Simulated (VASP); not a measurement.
Here is a VASP 6.6.1 calculation.

The input INCAR:

```
PREC     = Accurate       # precision mode
ENCUT    = 520            # plane-wave cutoff, eV
EDIFF    = 1E-6           # SCF threshold, eV
ISMEAR   = 0              # smearing method
SIGMA    = 0.1            # smearing width, eV
LREAL    = Auto         
LASPH    = T              # aspherical terms in the spheres
NELM     = 120            # most SCF steps
ALGO     = Normal         # electronic algorithm
ISIF     = 2              # what is computed and relaxed
LWAVE    = F              # write WAVECAR
LCHARG   = F              # write CHGCAR
GGA      = PE             # functional
IVDW     = 12             # dispersion correction
NBANDS   = 176            # bands
GGA_COMPAT= F            
KPAR     = 4
```

The input KPOINTS:

```
Automatic mesh
0
Gamma
  4 4 4
  0.5 0.5 0.5
```

The input POSCAR:

```
Sn15HO16
1.0
    0.0000000000      7.6731101714      4.7594503434
    0.0000000000     -7.6731101714      4.7594503434
    7.6731101714      0.0000000000     -4.7594503434
Sn O H
15 16 1
Direct
    0.2438769979      0.2437066459      0.2507976194
    0.7437066459      0.7438769979      0.2507976194
    0.9905570293      0.4905570293      0.2436767247
    0.2489413152      0.7489413152      0.7456031954
    0.4961554679      0.5008616073      0.7488683084
    1.0008616073      0.9961554679      0.7488683084
    0.7420532207      0.2420532207      0.7399004434
    0.7505549611     -0.0010343373     -0.0103548576
    0.4989656627      0.2505549611     -0.0103548576
    0.0036168079      0.7605353620      0.0084454050
    0.2605353620      0.5036168079      0.0084454050
    0.5026499292      0.7597050033      0.4940455568
    0.7554377910      0.5053383000      0.5034682658
    0.2597050033      0.0026499292      0.4940455568
    0.0053383000      0.2554377910      0.5034682658
    0.2591896003      0.7591896003      0.0142178102
   -0.0050897516     -0.0036473013     -0.0087550902
    0.4963526987      0.4949102484     -0.0087550902
    0.7460386825      0.2460386825     -0.0071100506
   -0.0000320810      0.4999679190      0.4947803443
    0.2519225259      0.2620535585      0.5071536658
    0.7620535585      0.7519225259      0.5071536658
    0.4997595697     -0.0002404303      0.5153824514
    0.5026569550      0.7286824033      0.2503188815
    0.2286824033      0.0026569550      0.2503188815
    0.7431041901      0.4924050176      0.2446256171
   -0.0075949824      0.2431041901      0.2446256171
    0.2473103149      0.5086787668      0.7564401409
    0.5030147555      0.2582861924      0.7467966819
    0.0086787668      0.7473103149      0.7564401409
    0.7582861924      0.0030147555      0.7467966819
    0.3627685199      0.8627685199      0.1280543077
```

Potentials or basis: VASP PAW PBE potentials, release 64 (Sn_d, O, H).

Command:

```bash
$ cat potpaw_PBE.64/Sn_d/POTCAR potpaw_PBE.64/O/POTCAR potpaw_PBE.64/H/POTCAR > POTCAR
$ mpirun -np 4 vasp_std > vasp.out
```

Predict the largest force.

0.116 eV/Å.

Estimate the dispersion energy per atom.

-0.215 eV.

Estimate the band gap on the k mesh.

zero (an odd number of electrons rules out a gap without spin polarisation).

Estimate the pressure.

-0.2 GPa.

Stress tensor (GPa, compression positive):
```
-0.50  0.00 -0.01
 0.00 -0.31  0.00
-0.01  0.00  0.11
```

Caveat: the cell differs from its parent crystal (atoms taken out, then relaxed in part); spin-orbit coupling is left out, which moves the levels of the heavy elements; an odd number of electrons without spin polarisation forces a metal; a magnetic or distorted state may lie lower.

Run time: the PBE+D3(BJ) single point behind this (32 atoms in its input) took 35 min of wall time on 4 MPI ranks of virtual AMD Turin. The host was shared with other jobs.
